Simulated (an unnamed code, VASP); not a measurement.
One calculation of Ga3Sb, two programs

Contents of INCAR:

```
SYSTEM = Ga3Sb
PREC = Accurate ; ENCUT = 520
EDIFF = 1E-6 ; ISMEAR = 0
SIGMA = 0.15 ; LREAL = .False.
LASPH = .True. ; NELM = 100
ALGO = Fast ; ISIF = 2
LWAVE = .False. ; LCHARG = .False.
GGA = PE ; NBANDS = 30
```

KPOINTS

```
regular mesh
0
Gamma
  14 14 14
  0 0 0
```

The input POSCAR:

```
Ga3Sb
1.0
   -2.4570907619      2.1142408881      4.2203249441
    2.4570907619     -2.1142408881      4.2203249441
    2.4570907619      2.1142408881     -4.2203249441
Ga Sb
3 1
Direct
    0.7500000000      0.2500000000      0.5000000000
    0.2500000000      0.7500000000      0.5000000000
    0.5000000000      0.5000000000      0.0000000000
    0.0000000000      0.0000000000      0.0000000000
```

Input for the unnamed code:

```yaml
crystal:
  lattice:
    - [-2.4570907619, 2.1142408881, 4.2203249441]
    - [2.4570907619, -2.1142408881, 4.2203249441]
    - [2.4570907619, 2.1142408881, -4.2203249441]
  atoms:
    - { symbol: Ga, position: [0.75, 0.25, 0.5] }
    - { symbol: Ga, position: [0.25, 0.75, 0.5] }
    - { symbol: Ga, position: [0.5, 0.5, 0.0] }
    - { symbol: Sb, position: [0.0, 0.0, 0.0] }
basis:
  ecutwfc: 420
kpoints:
  mp_grid: { grid: [14, 14, 14] }
hamiltonian:
  xc: pbe
scf:
  occupations: { method: gaussian, width: 0.15 }
output:
  forces: true
  stress: true
  eigenvalues: true
  write_density: true
  write_potential: true
  elf: true
  volumetric_format: npy
```

Change from the starting cell: strain +0.0750 x Voigt [1, -1, 0, 0, 0, 0], atoms carried along.

Alike in both runs: task single point; functional PBE; k mesh 14 × 14 × 14; occupations gaussian, width 0.15 eV; no spin polarisation.

|  | VASP | unnamed code |
| --- | --- | --- |
| version | VASP 6.6.1 | unnamed code |
| potentials or method | VASP PAW PBE potentials, release 64 (Ga_d, Sb) | scalar-relativistic, plane waves, PAW |
| plane-wave cutoff (eV) | 520 | 420 |
| valence electrons in the cell | 44 | 54 |

|  | VASP | unnamed code | unnamed code less VASP |
| --- | --- | --- | --- |
| gap on the k mesh at the Fermi level (eV) | none | none | - |
| pressure (GPa) | 0.3 | 0.3 | -0.03 |
| traceless stress, the component that is largest in VASP (GPa) | 0.51 | 0.50 | -0.006 |
| rms of the force components (eV/Å) | 0.078 | 0.078 | -0.0005 |

Atom by atom the forces differ by 0.000 eV/Å (rms over components). A gap of «none» marks a metal or a gap that the smearing closes. With one functional, cell and mesh, what is left measures potentials, basis and numerics. VASP's potentials hold 44 valence electrons a cell and the unnamed code's 54, so a difference there can come from the potentials and not from the codes.

Spin-orbit coupling is off throughout.

Run times:

- unnamed code: 26 s of wall time on 1 thread of an AMD EPYC 9R45 (Zen 5), started by `dft run input.yaml --threads 1 --pin off --max-ram 2560MiB --backend cpu --events-out ev --progress --plain --runs-dir out`.

Each run was timed once on a host shared with other jobs, which can slow it. A run may also have computed things that aren't shown. The unnamed code was a development build. These times show the scale of the cost.
